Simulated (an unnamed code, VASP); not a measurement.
**Two plane-wave programs on GaAs5**

```xyz
6
Lattice="4.9249 0.0000 0.0000 -2.4624 4.2651 0.0000 0.0000 0.0000 5.9170" Properties=species:S:1:pos:R:3 pbc="T T T"
Ga    0.0000    0.0000    0.0000
As    0.0000    2.8434    4.2230
As    0.0000    2.8434    1.6939
As    2.4624    1.4217    1.6939
As    2.4624    1.4217    4.2230
As    0.0000    0.0000    2.9585
```

Alike in both runs: functional PBE; k mesh 12 × 12 × 6; occupations gaussian, width 0.1 eV; no spin polarisation.

The unnamed code relaxed the structure, and its values are those at the end. VASP's run is a single point on that final structure, the one shown.

|  | VASP | unnamed code |
| --- | --- | --- |
| version | VASP 6.6.1 | unnamed code |
| potentials or method | VASP PAW PBE potentials, release 64 (Ga_d, As) | scalar-relativistic, plane waves, PAW |
| plane-wave cutoff (eV) | 520 | 420 |
| valence electrons in the cell | 38 | 88 |

```csv
,VASP,unnamed code,unnamed code less VASP
gap on the k mesh at the Fermi level (eV),none,none,-
pressure (GPa),0.1,0.0,-0.12
rms of the force components (eV/Å),0.013,0.001,-0.0119
```

A gap of «none» marks a metal or a gap that the smearing closes. With one functional, cell and mesh, what is left measures potentials, basis and numerics. VASP's potentials hold 38 valence electrons a cell and the unnamed code's 88, so a difference there can come from the potentials and not from the codes.

Time and hardware:

|  | unnamed code | VASP |
| --- | --- | --- |
| wall time | 162 s | not given |
| run on | 1 thread | 1 core |
| processor | Intel Xeon Platinum 8259CL (Skylake/Cascade Lake) | Intel Xeon 6975P-C (Granite Rapids) |
| launch command | `dft run input.yaml --threads 1 --pin off --max-ram 2560MiB --backend cpu --events-out ev --progress --plain --runs-dir out` | `mpirun -np 1 vasp_std > vasp.out` |

Each run was timed once on a shared host, so it is rough. The unnamed code's time covers its whole relaxation, of 5 steps. The unnamed code was a development build. These times show the scale of the cost.
